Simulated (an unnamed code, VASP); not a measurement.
## Two plane-wave programs on Li2Se

```xyz
3
Lattice="0.0000 3.0025 3.0025 3.0025 0.0000 3.0025 3.0025 3.0025 0.0000" Properties=species:S:1:pos:R:3 pbc="T T T"
Li    1.5012    1.5012    1.5012
Li    4.5037    4.5037    4.5037
Se    0.0000    0.0000    0.0000
```

Alike in both runs: task single point; functional PBE; k mesh 8 × 8 × 8; occupations gaussian, width 0.05 eV; no spin polarisation.

|  | VASP | unnamed code |
| --- | --- | --- |
| version | VASP 6.6.1 | unnamed code |
| potentials or method | VASP PAW PBE potentials, release 64 (Li_sv, Se) | scalar-relativistic, plane waves, PAW |
| plane-wave cutoff (eV) | 750 | 550 |
| valence electrons in the cell | 12 | 22 |

```tsv
	VASP	unnamed code	unnamed code less VASP
pressure (GPa)	0.0	0.0	+0.06
```

With one functional, cell and mesh, what is left measures potentials, basis and numerics. VASP's potentials hold 12 valence electrons a cell and the unnamed code's 22, so a difference there can come from the potentials and not from the codes.

Cost of the runs:

- unnamed code: 0.9 s of wall time on 4 threads of an Arm Neoverse V1, started by `dft run input.yaml --threads 4 --pin off --max-ram 8192MiB --backend cpu --events-out ev --progress --plain --runs-dir out`.

Each run was timed once on a host shared with other jobs, which can slow it. A time includes anything else that the run computed. The unnamed code was a development build. These times show the scale of the cost.
